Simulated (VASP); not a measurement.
The system is CsBr.

```xyz
2
Lattice="0.0000 4.0918 4.0918 4.0918 0.0000 4.0918 4.0918 4.0918 0.0000" Properties=species:S:1:pos:R:3 pbc="T T T"
Cs    0.0000    0.0000    0.0000
Br    2.0459    2.0459    2.0459
```

Base run:

* Program: VASP 6.6.1
* Functional: r2SCAN
* Potentials or basis: VASP PAW PBE potentials, release 64 (Cs_sv, Br)
* Cutoff: 550 eV
* k mesh: 6 × 6 × 6
* Occupations: gaussian, width 0.01 eV
* Spin: no spin polarisation

Its results: band gap on the k mesh 4.55 eV (least direct gap 4.73 eV); pressure 0.0 GPa.

**Question.** The run is repeated on the same cell with these changes: functional from r2SCAN to PBE; cutoff from 550 eV to 500 eV. What comes out?

**Answer.** Band gap on the k mesh 3.97 eV (least direct gap 4.15 eV); pressure 0.0 GPa.

Caveats: the structure was generated, so it needn't be the stable form of CsBr; spin-orbit coupling is left out, which moves the levels of the heavy elements; the PAW data sets were made with another functional, which shifts forces and pressure a little (at least some runs).

A k mesh can miss the band edges.

Wall times with 2 atoms in the input: PBE single point, 37 s; r2SCAN single point, 3.2 min. They ran on one MPI rank of Intel Xeon Platinum 8375C (Ice Lake). Launch command: `mpirun -np 1 vasp_std > vasp.out`. This isn't a like-for-like benchmark. The hosts were shared with other jobs, which can slow a run.
